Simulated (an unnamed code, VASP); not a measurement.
## C in VASP and in the unnamed code

```
C
1.0
     1.22812   -2.12646    0.00000
     1.22812    2.12646    0.00000
     0.00000    0.00000    7.11555
C
4
Direct
  0.08332 0.91668 0.74992
  0.58332 0.41668 0.25008
  0.91668 0.08332 0.25008
  0.41668 0.58332 0.74992
```

Alike in both runs: functional r2SCAN; k mesh 18 × 18 × 6; occupations gaussian, width 0.1 eV; no spin polarisation.

The unnamed code relaxed the structure, and its values are those at the end. VASP's run is a single point on that final structure, the one shown.

|  | VASP | unnamed code |
| --- | --- | --- |
| version | VASP 6.6.1 | unnamed code |
| potentials or method | VASP PAW PBE potentials, release 64 (C) | scalar-relativistic, plane waves, PAW |
| plane-wave cutoff (eV) | 520 | 500 |
| valence electrons in the cell | 16 | 16 |

```tsv
	VASP	unnamed code	unnamed code less VASP
gap on the k mesh at the Fermi level (eV)	none	none	-
pressure (GPa)	0.6	0.0	-0.64
```

VASP's potentials were made for PBE, not for r2SCAN. A gap of «none» marks a metal or a gap that the smearing closes. With one functional, cell and mesh, what is left measures potentials, basis and numerics.

How long it took:

- unnamed code: 241 s of wall time on 1 thread of an AMD EPYC (Zen 3), started by `dft run input.yaml --threads 1 --pin off --max-ram 2560MiB --backend cpu --events-out ev --progress --plain --runs-dir out`.

Each time is that of a single run on a host shared with other jobs, which can slow it. The unnamed code's time covers its whole relaxation, of 7 steps. The unnamed code was a development build.
